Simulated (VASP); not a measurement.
# Fe: electric field gradients with PBEsol

Crystal: Fe.

```
Fe
1.0
     2.40126    0.00000    0.00000
    -1.20063    2.07955    0.00000
     0.00000    0.00000    3.79001
Fe
2
Direct
  0.33333 0.66667 0.25000
  0.66667 0.33333 0.75000
```

This cell differs from its parent crystal: volume scaled by 0.96.

```yaml
Program: VASP 6.6.1
Task: electric field gradients
Functional: PBEsol
Potentials_or_basis: VASP PAW PBE potentials, release 64 (Fe)
Cutoff: 520 eV
k_mesh: 17 × 17 × 10
Occupations: fermi-dirac, width 0.08 eV
Spin: no spin polarisation
Dipole_correction: no
Further_INCAR_settings: ALGO = Normal; EDIFF = 1e-08; NBANDS = 15
```

| Item | Value |
| --- | --- |
| Pressure | 12.5 GPa |
| Band gap on the k mesh | zero (band 8 reaches 8.55 eV, above the bottom of band 9 at 6.51 eV) |

Stress tensor (GPa, compression positive):
```
12.05  0.00  0.00
 0.00 12.05  0.00
 0.00  0.00 13.43
```

Levels at points of the mesh, in eV from the Fermi level:
| k point | band 4 | band 5 | band 6 | band 7 | band 8 | band 9 | band 10 | band 11 | band 12 | band 13 |
| --- | --- | --- | --- | --- | --- | --- | --- | --- | --- | --- |
| (0.00, 0.00, 0.00) | -1.86 | -1.70 | -1.33 | -1.33 | -0.95 | -0.95 | 0.56 | 0.79 | 0.79 | 9.55 |
| (0.00, 0.00, 0.50) | -2.30 | -1.99 | -1.99 | -1.99 | -1.99 | 0.36 | 0.36 | 0.36 | 0.36 | 18.08 |

Electric field gradients, principal values (V/Å²):
```
atom  least  middle  greatest (by size)
1 Fe  4.392   4.393              -8.785
2 Fe  4.392   4.393              -8.785
```

Wall time 48 s on 1 thread of Intel Xeon 6975P-C, on a shared host, peak memory 0.17 GiB.

Caveat: without QUAD_EFG the Cq values of the log hold for a quadrupole moment of 1 mb, not for the nuclei; the PAW data sets were made with another functional, which shifts forces and pressure a little; the run has no spin polarisation. Spin polarisation is off, so any magnetic state and its effect on volume and gap are missing.
